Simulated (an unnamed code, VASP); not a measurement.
# Two plane-wave programs on Ti3AgN

```xyz
5
Lattice="4.1551 0.0000 0.0000 0.0000 4.1551 0.0000 0.0000 0.0000 4.1551" Properties=species:S:1:pos:R:3 pbc="T T T"
Ag    0.0012    0.0036    0.0041
N     2.0787    2.0812    2.0816
Ti    0.0012    2.0812    2.0817
Ti    2.0787    0.0036    2.0817
Ti    2.0787    2.0812    0.0041
```

Alike in both runs: functional r2SCAN; k mesh 5 × 5 × 5; occupations fermi-dirac, width 0.0651 eV; no spin polarisation; Hubbard terms Ti d U = 3.0 eV.

The unnamed code relaxed the structure, and its values are those at the end. VASP's run is a single point on that final structure, the one shown.

```csv
,VASP,unnamed code
version,VASP 6.6.1,unnamed code
potentials or method,"VASP PAW PBE potentials, release 64 (Ag, N, Ti_sv), cutoff 520 eV",PAW plane waves
valence electrons in the cell,52,60
```

|  | VASP | unnamed code | unnamed code less VASP |
| --- | --- | --- | --- |
| gap on the k mesh at the Fermi level (eV) | none | none | - |
| pressure (GPa) | 2.5 | 0.0 | -2.52 |

VASP's potentials were made for PBE, not for r2SCAN. The programs project onto different local orbitals, so the same U acts differently, and such runs can settle in different states. A gap of «none» marks a metal or a gap that the smearing closes. VASP's potentials hold 52 valence electrons a cell and the unnamed code's 60, so a difference there can come from the potentials and not from the codes. The unnamed code's warnings: displaced walk ended near start symmetry, filled band counts differ across k points, relaxation start displaced.

Run times:

|  | unnamed code | VASP |
| --- | --- | --- |
| wall time | 231 s | not given |
| run on | 1 thread | 1 core |
| processor | Intel Xeon Platinum 8259CL (Skylake/Cascade Lake) | AMD EPYC 7R13 |
| launch command | `dft run input.yaml --threads 1 --pin off --max-ram 2560MiB --backend cpu --events-out ev --progress --plain --runs-dir out` | `mpirun -np 1 vasp_std > vasp.out` |

Each time is that of a single run on a shared host, so it is rough. The unnamed code's time covers its whole relaxation, of 5 steps. The unnamed code was a development build. These times show the scale of the cost.
